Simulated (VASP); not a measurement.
Here is a VASP 6.6.1 calculation.

INCAR

```
PREC     = Accurate       # precision mode
ENCUT    = 520            # plane-wave cutoff, eV
EDIFF    = 1E-6           # SCF threshold, eV
ISMEAR   = -1             # smearing method
SIGMA    = 0.1            # smearing width, eV
LREAL    = False          # projectors in reciprocal space
LASPH    = True           # aspherical terms in the spheres
NELM     = 100            # most SCF steps
ALGO     = Normal         # electronic algorithm
ISIF     = 2              # what is computed and relaxed
LWAVE    = False          # write WAVECAR
LCHARG   = False          # write CHGCAR
GGA      = CA             # functional
NBANDS   = 11             # bands
```

The input KPOINTS:

```
regular mesh
0
Gamma
  26 26 26
```

POSCAR

```
Ni
1.0
    0.0000000000      1.7104399103      1.7104399103
    1.7104399103      0.0000000000      1.7104399103
    1.7104399103      1.7104399103      0.0000000000
Ni
1
Direct
    0.0000000000      0.0000000000      0.0000000000
```

Potentials or basis: VASP PAW LDA potentials, release 64 (Ni).

Launch:

```sh
$ cat potpaw_LDA.64/Ni/POTCAR > POTCAR
$ mpirun -np 1 vasp_std > vasp.out
```

Q: Predict the pressure.

A: 0.0 GPa.

Q: Estimate the band gap on the k mesh.

A: Zero (band 5 reaches 10.33 eV, above the bottom of band 6 at 9.24 eV).

Caveat: the run has no spin polarisation. Spin polarisation is off, so any magnetic state and its effect on volume and gap are missing.

Time and hardware: the LDA single point behind this took 28 s of wall time on one MPI rank of Intel Xeon Platinum 8375C (Ice Lake). The host was shared with other jobs, which can slow a run.
